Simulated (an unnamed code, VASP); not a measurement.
One calculation of MoS2, two programs

```
CELL_PARAMETERS angstrom
3.15404 0.00000 0.00000
-1.57702 2.73147 0.00000
0.00000 0.00000 23.76983
ATOMIC_POSITIONS crystal
Mo 0.00000 0.00000 0.25526
Mo 0.00000 0.00000 0.54659
S 0.33333 0.66667 0.32120
S 0.33333 0.66667 0.18932
S 0.33333 0.66667 0.61253
S 0.33333 0.66667 0.48065
```

Alike in both runs: task single point; functional PBE; dispersion D3(BJ); k mesh 9 × 9 × 1; occupations gaussian, width 0.05 eV; no spin polarisation.

|  | VASP | unnamed code |
| --- | --- | --- |
| version | VASP 6.6.1 | unnamed code |
| potentials or method | VASP PAW PBE potentials, release 64 (Mo_sv, S), cutoff 400 eV | scalar-relativistic, plane waves, PAW |
| valence electrons in the cell | 52 | 52 |

|  | VASP | unnamed code | unnamed code less VASP |
| --- | --- | --- | --- |
| gap on the k mesh at the Fermi level (eV) | 1.65 | 1.63 | -0.013 |
| least direct gap on the mesh (eV) | 1.77 | 1.76 | -0.004 |
| rms of the force components (eV/Å) | 0.013 | 0.014 | +0.0012 |

Time and hardware:

- unnamed code: 10 s of wall time on 2 threads of an Arm Neoverse N1, started by `dft run input.yaml --threads 2 --pin off --max-ram 6144MiB --backend cpu --events-out ev --progress --plain --runs-dir out`.

Each run was timed once on a shared host, so it is rough. A run may also have computed things that aren't shown. The unnamed code was a development build. These times show the scale of the cost.
